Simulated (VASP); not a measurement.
Ca3AsP: single point with LDA

Ca3AsP:

```
Ca P As
1.0
     5.20292    0.00000    0.00000
     0.00000    5.20292    0.00000
     0.00000    0.00000    5.20292
Ca P As
3 1 1
Direct
  0.00000 0.50000 0.50000
  0.50000 0.00000 0.50000
  0.50000 0.50000 0.00000
  0.50000 0.50000 0.50000
  0.00000 0.00000 0.00000
```

| Item | Value |
| --- | --- |
| Program | VASP 6.6.1 |
| Task | single point |
| Functional | LDA |
| Potentials or basis | VASP PAW LDA potentials, release 64 (Ca_sv, P, As) |
| Cutoff | 500 eV |
| k mesh | 4 × 4 × 4 |
| Occupations | gaussian, width 0.01 eV |
| Spin | no spin polarisation |

```
Pressure               : 0.2 GPa
Band gap on the k mesh : 0.20 eV
```

Levels at points of the mesh, in eV from the valence-band top:
| k point | band 18 | band 19 | band 20 | band 21 | band 22 | band 23 |
| --- | --- | --- | --- | --- | --- | --- |
| (0.00, 0.00, 0.00) | 0.00 | 0.00 | 0.00 | 0.20 | 0.73 | 0.73 |
| (0.50, 0.00, 0.00) | -1.67 | -0.98 | -0.98 | 1.16 | 1.49 | 1.68 |
| (0.50, 0.50, 0.00) | -1.29 | -1.29 | -0.95 | 1.78 | 1.78 | 2.01 |
| (0.50, 0.50, 0.50) | -1.54 | -1.54 | -1.54 | 2.11 | 2.11 | 2.11 |

It took 67 s on 1 thread of Intel(R) Xeon(R) Processor (Emerald Rapids), with other jobs on the host, peak memory 0.21 GiB.

Caveat: semilocal functionals underestimate gaps, and a narrow one can read as zero.
